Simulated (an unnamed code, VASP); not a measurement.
Given: the input of a run of the unnamed code on BiTe.

Contents of input.yaml:

```yaml
crystal:
  lattice:
    - [2.4227077728, 1.3987509848, 3.3172919545]
    - [-2.4227077728, 1.3987509848, 3.3172919545]
    - [0.0, -2.7975019696, 3.3172919545]
  atoms:
    - { symbol: Bi, position: [0.5, 0.5, 0.5] }
    - { symbol: Te, position: [0.0, 0.0, 0.0] }
hamiltonian:
  xc: { exchange: pbe, correlation: pbe, exx: { coeff: 0.2, omega: 0.2 } }
  pseudopotentials: { kind: paw }
kpoints:
  mp_grid: { grid: [4, 4, 4] }
scf:
  occupations: { method: fermi_dirac, width: 0.05 }
output:
  forces: true
  stress: true
  eigenvalues: true
```

Potentials or basis: unnamed-code PAW.

Run with:

```sh
$ dft run input.yaml --threads 2 --pin off --max-ram 5632MiB --backend cpu --events-out ev --progress --plain --runs-dir out
```

Question: Set up the same calculation for VASP 6.6.1. Potentials there: VASP PAW PBE potentials, release 64 (Bi_d, Te).

Answer: As run (the cutoff follows the program's own potentials):

File POSCAR:

```
BiTe
1.0
    2.4227077728      1.3987509848      3.3172919545
   -2.4227077728      1.3987509848      3.3172919545
    0.0000000000     -2.7975019696      3.3172919545
Bi Te
1 1
Direct
    0.5000000000      0.5000000000      0.5000000000
    0.0000000000      0.0000000000      0.0000000000
```

File INCAR.step1:

```
PREC = Accurate
ENCUT = 520
EDIFF = 1E-5
ISMEAR = -1
SIGMA = 0.05
LREAL = False
LASPH = True
NELM = 100
ALGO = Normal
ISIF = 2
LWAVE = True
GGA = PE
NBANDS = 18
```

Contents of INCAR.step2:

```
PREC = Accurate
ENCUT = 520
EDIFF = 1E-6
ISMEAR = -1
SIGMA = 0.05
LREAL = False
LASPH = True
NELM = 100
ALGO = Normal
ISIF = 2
LWAVE = False
LCHARG = True
GGA = PE
LHFCALC = True
AEXX = 0.2
HFSCREEN = 0.2
PRECFOCK = Normal
LELF = True
LVHAR = True
ISTART = 1
NBANDS = 18
```

File KPOINTS:

```
Automatic mesh
0
Gamma
  4 4 4
```

Potentials or basis: VASP PAW PBE potentials, release 64 (Bi_d, Te).

Run with:

```console
$ cat potpaw_PBE.64/Bi_d/POTCAR potpaw_PBE.64/Te/POTCAR > POTCAR
$ cp INCAR.step1 INCAR
$ mpirun -np 1 vasp_std > vasp.out
$ cp INCAR.step2 INCAR
$ mpirun -np 1 vasp_std > vasp.out
```

Both were run:

|  | VASP | unnamed code | unnamed code less VASP |
| --- | --- | --- | --- |
| gap on the k mesh at the Fermi level (eV) | none | none | - |
| pressure (GPa) | -1.6 | -1.4 | +0.17 |
| traceless stress, the component that is largest in VASP (GPa) | 0.36 | 0.31 | -0.051 |

VASP's potentials were made for PBE, not for PBE-based screened hybrid. A gap of «none» marks a metal or a gap that the smearing closes. VASP's potentials hold 21 valence electrons a cell and the unnamed code's 31, so a difference there can come from the potentials and not from the codes.

The k mesh is coarse, so the values compare programs but aren't converged. Spin-orbit coupling is off throughout.

Run times:

|  | unnamed code | VASP |
| --- | --- | --- |
| wall time | 15 s | not given |
| run on | 2 threads | 1 core |
| processor | Arm Neoverse V2 | Intel Xeon 6975P-C (Granite Rapids) |
| launch command | `dft run input.yaml --threads 2 --pin off --max-ram 5632MiB --backend cpu --events-out ev --progress --plain --runs-dir out` | `mpirun -np 1 vasp_std > vasp.out` |

Each run was timed once on a shared host, so it is rough. A run may also have computed things that aren't shown. The unnamed code was a development build.
